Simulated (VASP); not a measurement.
Write the native input for VASP 6.6.1 that does the following.

- Task: relaxation of cell and atoms
- Functional: LDA
- Potentials or basis: VASP PAW LDA potentials, release 64 (Te, As)
- Cutoff: 500 eV
- k mesh: 12 × 12 × 12
- Occupations: gaussian, width 0.1 eV
- Spin: no spin polarisation
- Dipole correction: no
- Further INCAR settings: ALGO = Normal; EDIFF = 1e-07; IBRION = 2; EDIFFG = -0.005; NSW = 70; ISIF = 3

The structure of TeAs lies in POSCAR:

```
TeAs
1.0
    0.0000000000      2.9256021262      2.9256021262
    2.9256021262      0.0000000000      2.9256021262
    2.9256021262      2.9256021262      0.0000000000
Te As
1 1
Direct
    0.5000000000      0.5000000000      0.5000000000
    0.0000000000      0.0000000000      0.0000000000
```

These files were run (other wordings do the same):

INCAR

```
SYSTEM = TeAs
  PREC = Accurate
  ENCUT = 500
  EDIFF = 1E-7
  ISMEAR = 0
  SIGMA = 0.1
  LREAL = .False.
  LASPH = .True.
  NELM = 120
  ALGO = Normal
  ISIF = 3
  LWAVE = .False.
  LCHARG = .False.
  GGA = CA
  IBRION = 2
  NSW = 70
  EDIFFG = -0.005
  GGA_COMPAT = .False.
  NELMIN = 4
```

KPOINTS

```
regular mesh
0
Gamma
  12 12 12
  0 0 0
```

Potentials or basis: VASP PAW LDA potentials, release 64 (Te, As).

The run is started by

```console
$ cat potpaw_LDA.64/Te/POTCAR potpaw_LDA.64/As/POTCAR > POTCAR
$ mpirun -np 1 vasp_std > vasp.out
```

Results of the run:

```yaml
Relaxed_volume: 24.62 Å³/atom
Relaxed_cell: a = 4.114 Å, b = 4.114 Å, c = 4.114 Å, α = 60.00°, β = 60.00°, γ = 60.00°
Space_group_after_relaxing_to_0.1_Å: Fm-3m (No. 225)
Energy_gained_by_relaxing: 1.7 meV/atom
Ionic_steps: 3
Pressure_after_relaxing: 0.0 GPa
Band_gap_on_the_k_mesh: zero (an odd number of electrons rules out a gap without spin polarisation)
```

Caveat: spin-orbit coupling is left out, which moves the levels of the heavy elements; an odd number of electrons without spin polarisation forces a metal; a magnetic or distorted state may lie lower.

It took 57 s on 1 thread of Intel Xeon 8481C (shared host), peak memory 0.18 GiB.
